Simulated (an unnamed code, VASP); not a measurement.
Cd2HgTe3: VASP beside the unnamed code

File INCAR:

```
SYSTEM = Cd2HgTe3
PREC     = Accurate       ! precision mode
ENCUT    = 600            ! plane-wave cutoff, eV
EDIFF    = 1E-6           ! SCF threshold, eV
ISMEAR   = 0              ! smearing method
SIGMA    = 0.1            ! smearing width, eV
LREAL    = .False.        ! projectors in reciprocal space
LASPH    = .True.         ! aspherical terms in the spheres
NELM     = 100            ! most SCF steps
ALGO     = Normal         ! electronic algorithm
ISIF     = 3              ! what is computed and relaxed
LWAVE    = .False.        ! write WAVECAR
LCHARG   = .False.        ! write CHGCAR
GGA      = PE             ! functional
IBRION   = 2              ! ionic algorithm
NSW      = 90             ! ionic steps
EDIFFG   = -0.04          ! ionic threshold
```

File KPOINTS:

```
regular mesh
0
Gamma
  6 6 2
  0 0 0
```

POSCAR

```
Cd2HgTe3
1.0
    4.3839746200      0.0000000000      0.0000000000
   -2.1919873100      3.7966333900      0.0000000000
    0.0000000000      0.0000000000     10.7385008600
Cd Hg Te
2 1 3
Direct
    0.3333333300      0.6666666700      0.6666666700
    0.6666666700      0.3333333300      0.3333333300
    0.0000000000      0.0000000000      0.0000000000
    0.3333333300      0.6666666700      0.9166666700
    0.6666666700      0.3333333300      0.5833333300
    0.0000000000      0.0000000000      0.2500000000
```

Input for the unnamed code:

```yaml
crystal:
  lattice:
    - [4.38397462, 0.0, 0.0]
    - [-2.19198731, 3.79663339, 0.0]
    - [0.0, 0.0, 10.73850086]
  atoms:
    - { symbol: Cd, position: [0.33333333, 0.66666667, 0.66666667] }
    - { symbol: Cd, position: [0.66666667, 0.33333333, 0.33333333] }
    - { symbol: Hg, position: [0.0, 0.0, 0.0] }
    - { symbol: Te, position: [0.33333333, 0.66666667, 0.91666667] }
    - { symbol: Te, position: [0.66666667, 0.33333333, 0.58333333] }
    - { symbol: Te, position: [0.0, 0.0, 0.25] }
basis:
  ecutwfc: 420
kpoints:
  mp_grid: { grid: [6, 6, 2] }
hamiltonian:
  xc: pbe
scf:
  occupations: { method: gaussian, width: 0.1 }
  lower_state_search: "off"
output:
  forces: true
  stress: true
  eigenvalues: true
relax:
  adjacent_minimum: "off"
  f_tol: 0.04
  max_steps: 70
  cell: { stress_tol: 0.4 }
```

Alike in both runs: task relaxation of cell and atoms; functional PBE; k mesh 6 × 6 × 2; occupations gaussian, width 0.1 eV; no spin polarisation.

```csv
,VASP,unnamed code
version,VASP 6.6.1,unnamed code
potentials or method,"VASP PAW PBE potentials, release 64 (Cd, Hg, Te), cutoff 600 eV","scalar-relativistic, plane waves, PAW"
valence electrons in the cell,54,108
```

|  | VASP | unnamed code | unnamed code less VASP |
| --- | --- | --- | --- |
| gap on the k mesh at the Fermi level, each at its own relaxed structure (eV) | none | none | - |
| relaxed volume (Å³/atom) | 36.44 | 36.38 | -0.057 |
| relaxed length of the cell vector where the two differ most in proportion (Å) | 11.480 | 11.463 | -0.0173 |

A gap of «none» marks a metal or a gap that the smearing closes. VASP's potentials hold 54 valence electrons a cell and the unnamed code's 108, so a difference there can come from the potentials and not from the codes.

Spin-orbit coupling is off throughout. Noted on VASP's run: the volume moved by over 15 %.

Cost of the runs:

- unnamed code: 73 s of wall time on 1 thread of an Arm Neoverse V2, started by `dft run input.yaml --threads 1 --pin off --max-ram 2560MiB --backend cpu --events-out ev --progress --plain --runs-dir out`.

Each time is that of a single run on a shared host, so it is rough. The unnamed code's time covers its whole relaxation, of 5 steps. The unnamed code was a development build. These times show the scale of the cost.
